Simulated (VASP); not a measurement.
Input of a VASP 6.6.1 run:

Contents of POSCAR:

```
Fe
1.0
   -1.3465674036      1.3465674036      1.3465674036
    1.3465674036     -1.3465674036      1.3465674036
    1.3465674036      1.3465674036     -1.3465674036
Fe
1
Direct
    0.0000000000      0.0000000000      0.0000000000
```

File INCAR.step1:

```
SYSTEM = Fe
PREC     = Accurate       ! precision mode
ENCUT    = 520            ! plane-wave cutoff, eV
ISMEAR   = -1             ! smearing method
SIGMA    = 0.1            ! smearing width, eV
LREAL    = .FALSE.        ! projectors in reciprocal space
LASPH    = .TRUE.         ! aspherical terms in the spheres
NELM     = 60             ! most SCF steps
NBANDS   = 10             ! bands
GGA      = PE             ! functional
ALGO     = Normal         ! electronic algorithm
EDIFF    = 1E-4           ! SCF threshold, eV
LWAVE    = .TRUE.         ! write WAVECAR
LCHARG   = .FALSE.        ! write CHGCAR
```

File INCAR.step2:

```
SYSTEM = Fe
PREC     = Accurate       ! precision mode
ENCUT    = 520            ! plane-wave cutoff, eV
EDIFF    = 1E-6           ! SCF threshold, eV
ISMEAR   = -1             ! smearing method
SIGMA    = 0.1            ! smearing width, eV
LREAL    = .FALSE.        ! projectors in reciprocal space
LASPH    = .TRUE.         ! aspherical terms in the spheres
NELM     = 60             ! most SCF steps
ALGO     = Normal         ! electronic algorithm
ISIF     = 2              ! what is computed and relaxed
LWAVE    = .FALSE.        ! write WAVECAR
LCHARG   = .FALSE.        ! write CHGCAR
METAGGA  = R2SCAN         ! meta-GGA
LMIXTAU  = .TRUE.       
NBANDS   = 10             ! bands
ISTART   = 1
```

File KPOINTS:

```
Automatic mesh
0
G
  26 26 26
  0 0 0
```

Potentials or basis: VASP PAW PBE potentials, release 64 (Fe).

Command:

```bash
$ cat potpaw_PBE.64/Fe/POTCAR > POTCAR
$ cp INCAR.step1 INCAR
$ mpirun -np 1 vasp_std > vasp.out
$ cp INCAR.step2 INCAR
$ mpirun -np 1 vasp_std > vasp.out
```

Task: Predict the pressure.

Result: 13.9 GPa.

Task: What does it give for the band gap on the k mesh?

Result: Zero (band 4 reaches 8.54 eV, above the bottom of band 5 at 6.22 eV).

Caveat: the PAW data sets were made with another functional, which shifts forces and pressure a little; the run has no spin polarisation. Spin polarisation is off, so any magnetic state and its effect on volume and gap are missing.

The r2SCAN single point behind this took 1.9 min of wall time on one MPI rank of AMD EPYC 9R45 (Zen 5). The host was shared with other jobs.
